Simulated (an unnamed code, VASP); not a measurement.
Ta2SiI2 in VASP and in the unnamed code

```xyz
5
Lattice="3.8223 0.0000 0.0000 0.0000 3.8223 0.0000 0.0000 0.0000 9.1036" Properties=species:S:1:pos:R:3 pbc="T T T"
Ta    0.0000    1.9111    4.5518
Ta    1.9111    0.0000    4.5518
Si    0.0000    0.0000    0.0000
I     1.9111    1.9111    2.2767
I     1.9111    1.9111    6.8268
```

Change from the starting cell: species swapped into the CeMg2Si2 type (P4/mmm, No. 123).

Alike in both runs: functional PBE; k mesh 10 × 10 × 4; occupations gaussian, width 0.1 eV; no spin polarisation.

The unnamed code relaxed the structure, and its values are those at the end. VASP's run is a single point on that final structure, the one shown.

|  | VASP | unnamed code |
| --- | --- | --- |
| version | VASP 6.6.1 | unnamed code |
| potentials or method | VASP PAW PBE potentials, release 64 (Ta_pv, Si, I) | scalar-relativistic, plane waves, PAW |
| plane-wave cutoff (eV) | 520 | 420 |
| valence electrons in the cell | 40 | 64 |

```tsv
	VASP	unnamed code	unnamed code less VASP
gap on the k mesh at the Fermi level (eV)	none	none	-
pressure (GPa)	0.0	0.0	-0.01
rms of the force components (eV/Å)	0.003	0.000	-0.0031
```

A gap of «none» marks a metal or a gap that the smearing closes. The functional is the same, so the differences come from potentials, cutoffs and numerics. VASP's potentials hold 40 valence electrons a cell and the unnamed code's 64, so a difference there can come from the potentials and not from the codes.

Neither program's run includes spin-orbit coupling.

Run times:

|  | VASP | unnamed code |
| --- | --- | --- |
| wall time | not given | 112 s |
| run on | 1 core | 1 thread |
| processor | virtual AMD Turin | Arm Neoverse V2 |
| launch command | `mpirun -np 1 vasp_std > vasp.out` | `dft run input.yaml --threads 1 --pin off --max-ram 2560MiB --backend cpu --events-out ev --progress --plain --runs-dir out` |

Each run was timed once on a host shared with other jobs, which can slow it. The unnamed code's time covers its whole relaxation, of 6 steps. The unnamed code was a development build. These times show the scale of the cost.
